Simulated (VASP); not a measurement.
# Pb (P6/mmm) in VASP: further runs

Runs on Pb. Level: r2SCAN. Tasks: single point.

Everything below comes from runs of VASP 6.6.1. Logs are shortened: lines on timing, memory, paths and dates and some standing lists are left out, and cuts for length are marked.

## (1) The cell of the first run

Symmetry: P6/mmm, No. 191, hexagonal system. The conventional cell has a = 4.289 Å, b = 4.289 Å, c = 2.652 Å, α = 90.00°, β = 90.00°, γ = 120.00°. Within 3.5 Å of Pb (site symmetry 6/mmm) lie 14 Pb at 2.65 to 2.81 Å. Pb (site symmetry -6m2) has 11 Pb at 2.48 to 2.81 Å within 3.3 Å.

## (2) Single point, r2SCAN

Contents of POSCAR:

```
Pb
1.0
    4.2893122621      0.0000000000      0.0000000000
   -2.1446561311      3.7146533838      0.0000000000
    0.0000000000      0.0000000000      2.6522274270
Pb
3
Direct
    0.0000000000      0.0000000000      0.0000000000
    0.3333333333      0.6666666667      0.5000000000
    0.6666666667      0.3333333333      0.5000000000
```

Contents of INCAR.step1:

```
  PREC = Accurate
  ENCUT = 520
  ISMEAR = 0
  SIGMA = 0.1
  LREAL = F
  LASPH = T
  NELM = 100
  NBANDS = 28
  GGA = PE
  ALGO = Normal
  EDIFF = 1E-4
  LWAVE = T
  LCHARG = F
```

Contents of INCAR.step2:

```
  PREC = Accurate
  ENCUT = 520
  EDIFF = 1E-6
  ISMEAR = 0
  SIGMA = 0.1
  LREAL = F
  LASPH = T
  NELM = 100
  ALGO = Normal
  ISIF = 2
  LWAVE = F
  LCHARG = T
  METAGGA = R2SCAN
  LMIXTAU = T
  LELF = T
  LVHAR = T
  NBANDS = 28
  ISTART = 1
```

Contents of KPOINTS:

```
regular mesh
0
Gamma
  6 6 6
```

Potentials or basis: VASP PAW PBE potentials, release 64 (Pb_d).

Started as:

```console
cat potpaw_PBE.64/Pb_d/POTCAR > POTCAR
cp INCAR.step1 INCAR
mpirun -np 1 vasp_std > vasp.out
cp INCAR.step2 INCAR
mpirun -np 1 vasp_std > vasp.out
```

OUTCAR:

```text
PREC = Accurate
   ENCUT = 520
   EDIFF = 1E-6
   ISMEAR = 0
   LREAL = F
   LASPH = T
   NELM = 100
   ISIF = 2
   METAGGA = R2SCAN
   ISTART = 1

 ion  position               nearest neighbor table
   1  0.000  0.000  0.000-   2 2.81   3 2.81   2 2.81   3 2.81   3 2.81   3 2.81   2 2.81   2 2.81
                             3 2.81   3 2.81   2 2.81   2 2.81
   2  0.333  0.667  0.500-   3 2.48   3 2.48   3 2.48   1 2.81   1 2.81   1 2.81   1 2.81   1 2.81
                             1 2.81   3 3.63   3 3.63   3 3.63   3 3.63   3 3.63   3 3.63
   3  0.667  0.333  0.500-   2 2.48   2 2.48   2 2.48   1 2.81   1 2.81   1 2.81   1 2.81   1 2.81
                             1 2.81   2 3.63   2 3.63   2 3.63   2 3.63   2 3.63   2 3.63

  LATTYP: Found a hexagonal cell.
 ALAT       =     4.2893122621
 C/A-ratio  =     0.6183339577

  Lattice vectors:

 A1 = (   4.2893122621,   0.0000000000,   0.0000000000)
 A2 = (  -2.1446561311,   3.7146533838,   0.0000000000)
 A3 = (   0.0000000000,   0.0000000000,   2.6522274270)

Analysis of symmetry for initial positions (statically):
=====================================================================
 Subroutine PRICEL returns:
 Original cell was already a primitive cell.

 Routine SETGRP: Setting up the symmetry group for a
 hexagonal supercell.

 Subroutine GETGRP returns: Found 24 space group operations
 (whereof 24 operations were pure point group operations)
 out of a pool of 24 trial point group operations.

The static configuration has the point symmetry D_6h.

Analysis of symmetry for dynamics (positions and initial velocities):
=====================================================================
 Subroutine PRICEL returns:
 Original cell was already a primitive cell.

 Routine SETGRP: Setting up the symmetry group for a
 hexagonal supercell.

 Subroutine GETGRP returns: Found 24 space group operations
 (whereof 24 operations were pure point group operations)
 out of a pool of 24 trial point group operations.

The dynamic configuration has the point symmetry D_6h.

 Subroutine INISYM returns: Found 24 space group operations
 (whereof 24 operations are pure point group operations),
 and found     1 'primitive' translations

----------------------------------------------------------------------------------------

                                     Primitive cell

  volume of cell :      42.2588

  direct lattice vectors                    reciprocal lattice vectors
[... 84 lines left out ...]
   LNONCOLLINEAR =      F non collinear calculations
   LSORBIT =      F    spin-orbit coupling
   LASPH  =      T    aspherical Exc in radial PAW
   ENCUT  =  520.0 eV  38.22 Ry    6.18 a.u.   7.98  7.98  4.93*2*pi/ulx,y,z
   NELM   =    100;   NELMIN=  2; NELMDL=  0     # of ELM steps
   EDIFF  = 0.1E-05   stopping-criterion for ELM
   LREAL  =      F    real-space projection
   EDIFFG = 0.1E-04   stopping-criterion for IOM
   NSW    =      0    number of steps for IOM
   IBRION =     -1    ionic relax: 0-MD 1-quasi-New 2-CG
   NFREE  =      0    steps in history (QN), initial steepest desc. (CG)
   ISIF   =      2    stress and relaxation
   ISYM   =      2    0-nonsym 1-usesym 2-fastsym
   POTIM  = 0.5000    time-step for ionic-motion
   TEBEG  =    0.0;   TEEND  =   0.0 temperature during run
   PSTRESS=    0.0 pullay stress
   NELECT =      42.0000    total number of electrons
   NUPDOWN=      -1.0000    fix difference up-down
   EMIN   =  10.00;   EMAX   =-10.00  energy-range for DOS
   EFERMI =   0.00;   METHOD = LEGACY
   ISMEAR =     0;   SIGMA  =   0.10  broadening in eV -4-tet -1-fermi 0-gaus
   EFERMI_NEDOS =   21; number of points for ismear=-14 and -15
   IALGO  =     38    algorithm
   IMIX   =      4    mixing-type and parameters
     AMIX     =   0.40;   BMIX     =  1.00
     AMIX_MAG =   1.60;   BMIX_MAG =  1.00
  volume/ion in A,a.u.               =      14.09        95.06
  Fermi-wavevector in a.u.,A,eV,Ry     =   1.633750  3.087340 36.315856  2.669140
  Thomas-Fermi vector in A             =   2.725503
   LORBIT       =      0    0 simple, 1 ext, 2 COOP (PROOUT), +10 PAW based schemes
   METAGGA = R2SCAN    functional components
   LHFCALC =     F    Hartree Fock is set to
   AEXX    =    0.0000 exact exchange contribution
   IVDW    =     0    specifies the selected vdW correction
   LEPSILON=     F    determine dielectric tensor
   LRPA    =     F    only Hartree local field effects (RPA)
 non-spin polarized calculation
 Gauss-broadening in eV      SIGMA  =   0.10
  energy-cutoff  :      520.00
  volume of cell :       42.26
 maximum number of plane-waves:      1154
 NGX is ok and might be reduce to    32
   NGX = 15   NGY = 15   NGZ =  9

 number of electron      42.0000005 magnetization

 Free energy of the ion-electron system (eV)
  ---------------------------------------------------
  ext. energy  EPLUGINS =         0.00000000
  ---------------------------------------------------
  free energy    TOTEN  =      -150.38098707 eV

  energy without entropy =     -150.37334885  energy(sigma->0) =     -150.37716796

 E-fermi :  20.7894     XC(G=0): -15.7994

 val. band max:       20.7843788995   @ k =   0.1667   0.0000   0.3333
 cond. band min:      20.9831335651   @ k =   0.1667   0.1667   0.1667
 fundamental gap:      0.1987546656
 Fermi energy:        20.7894226368

 k-point     1 :       0.0000    0.0000    0.0000
  band No.  band energies     occupation
      1      -1.7527      2.00000
      2      -0.6017      2.00000
      3      -0.2404      2.00000
      4      -0.2370      2.00000
      5      -0.1833      2.00000
      6      -0.1833      2.00000
[... 733 lines left out ...]
     27      27.6698      0.00000
     28      30.3124      0.00000

 [... further k-points ...]
[... 5 lines left out ...]
  --------------------------------------------------------------------------------------
  -------------------------------------------------------------------------------------
  Total       69.5755733     69.5755733     57.9648073     -0.0000000      0.0000000     -0.0000000
  in kB     2637.8533914   2637.8533915   2197.6486322     -0.0000000      0.0000000     -0.0000000
  external PRESSURE =    2491.1184717 kB  Pullay stress =       0.0000000 kB

 VOLUME and BASIS-vectors are now :
 -----------------------------------------------------------------------------
  energy-cutoff  :      520.00
  volume of cell :       42.26
      direct lattice vectors                 reciprocal lattice vectors
     4.289312262  0.000000000  0.000000000     0.233137608  0.134602061  0.000000000
    -2.144656131  3.714653384  0.000000000     0.000000000  0.269204121  0.000000000
     0.000000000  0.000000000  2.652227427     0.000000000  0.000000000  0.377041573

 POSITION                                       TOTAL-FORCE (eV/Angst)
 -----------------------------------------------------------------------------------
      0.00000      0.00000      0.00000        -0.000000      0.000000      0.000000
     -0.00000      2.47644      1.32611        -0.000000     -0.000000     -0.000000
      2.14466      1.23822      1.32611         0.000000      0.000000      0.000000
 -----------------------------------------------------------------------------------
    total drift:                               -0.000000      0.000000      0.000000

  FREE ENERGIE OF THE ION-ELECTRON SYSTEM (eV)
  ---------------------------------------------------
  free  energy   TOTEN  =      -150.3809870713 eV

  energy  without entropy=     -150.3733488538  energy(sigma->0) =     -150.37716796
```

It took 66 s on 1 thread of Intel Xeon 6975P-C, shared host; peak memory 0.17 GiB.

Results:

```yaml
Free_energy: -150.3810 eV
Pressure: 249.1 GPa
Band_gap_on_the_k_mesh: zero (band 21 reaches 24.37 eV, above the bottom of band 22 at 15.93 eV)
```

Stress tensor (GPa, compression positive):
```
263.79   0.00   0.00
  0.00 263.79   0.00
  0.00   0.00 219.76
```

Levels at points of the mesh, in eV from the Fermi level:
| k point | band 18 | band 19 | band 20 | band 21 | band 22 | band 23 | band 24 | band 25 |
| --- | --- | --- | --- | --- | --- | --- | --- | --- |
| (0.00, 0.00, 0.00) | -6.97 | -4.89 | -4.89 | -4.86 | -4.86 | 2.87 | 10.45 | 11.31 |
| (0.50, 0.00, 0.00) | -10.30 | -8.59 | 3.16 | 3.35 | 4.91 | 4.94 | 5.93 | 7.85 |
| (0.00, 0.00, 0.50) | -2.33 | -2.15 | -1.90 | -1.90 | -0.74 | -0.40 | -0.01 | -0.01 |
| (0.50, 0.00, 0.50) | -9.26 | -8.58 | -3.68 | -3.26 | -3.26 | -0.01 | 6.78 | 7.01 |

Caveat: the k points lie up to 0.39 Å⁻¹ apart; the PAW data sets were made with another functional, which shifts forces and pressure a little; spin-orbit coupling is left out, which moves the levels of the heavy elements.

## (3) Single point, r2SCAN

This run uses another cell than the first one, of 31.13 Å³/atom, 2.210 times its volume.

Contents of POSCAR:

```
Pb
1.0
    5.6661142213      0.0000000000      0.0000000000
   -2.8330571107      4.9069988564      0.0000000000
    0.0000000000      0.0000000000      3.3589985099
Pb
3
Direct
    0.0000000000      0.0000000000      0.0000000000
    0.3333333333      0.6666666667      0.5000000000
    0.6666666667      0.3333333333      0.5000000000
```

Contents of INCAR.step1:

```
SYSTEM = Pb
PREC = Accurate
ENCUT = 520
ISMEAR = 0
SIGMA = 0.1
LREAL = .FALSE.
LASPH = .TRUE.
NELM = 80
NBANDS = 28
GGA = PE
ALGO = Normal
EDIFF = 1E-4
LWAVE = .TRUE.
LCHARG = .FALSE.
```

Contents of INCAR.step2:

```
SYSTEM = Pb
PREC = Accurate
ENCUT = 520
EDIFF = 1E-6
ISMEAR = 0
SIGMA = 0.1
LREAL = .FALSE.
LASPH = .TRUE.
NELM = 80
ALGO = Normal
ISIF = 2
LWAVE = .FALSE.
LCHARG = .FALSE.
METAGGA = R2SCAN
LMIXTAU = .TRUE.
NBANDS = 28
ISTART = 1
```

Contents of KPOINTS:

```
regular mesh
0
G
  6 6 8
  0 0 0
```

Potentials or basis: VASP PAW PBE potentials, release 64 (Pb_d).

Started as:

```console
cat potpaw_PBE.64/Pb_d/POTCAR > POTCAR
cp INCAR.step1 INCAR
mpirun -np 1 vasp_std > vasp.out
cp INCAR.step2 INCAR
mpirun -np 1 vasp_std > vasp.out
```

It took 5.3 min on 1 thread of Intel Xeon 6975P-C, shared host; peak memory 0.26 GiB.

It converged, with:

* Free energy: -168.7390 eV
* Pressure: -0.1 GPa
* Band gap on the k mesh: zero (band 21 reaches 8.13 eV, above the bottom of band 22 at 4.83 eV)

Stress tensor (GPa, compression positive):
```
-0.02  0.00  0.00
 0.00 -0.02  0.00
 0.00  0.00 -0.12
```

Levels at points of the mesh, in eV from the Fermi level:
```
           k point  band 19  band 20  band 21  band 22  band 23  band 24
(0.00, 0.00, 0.00)    -2.16    -2.16    -2.02    -2.02     3.51     7.61
(0.50, 0.00, 0.00)    -4.09     0.49     0.60     2.93     3.25     3.94
(0.00, 0.00, 0.50)    -2.23    -1.40    -0.42    -0.27    -0.27     1.11
(0.50, 0.00, 0.50)    -3.56    -2.86    -1.60    -1.10     0.74     3.18
```

Caveat: the PAW data sets were made with another functional, which shifts forces and pressure a little; spin-orbit coupling is left out, which moves the levels of the heavy elements.
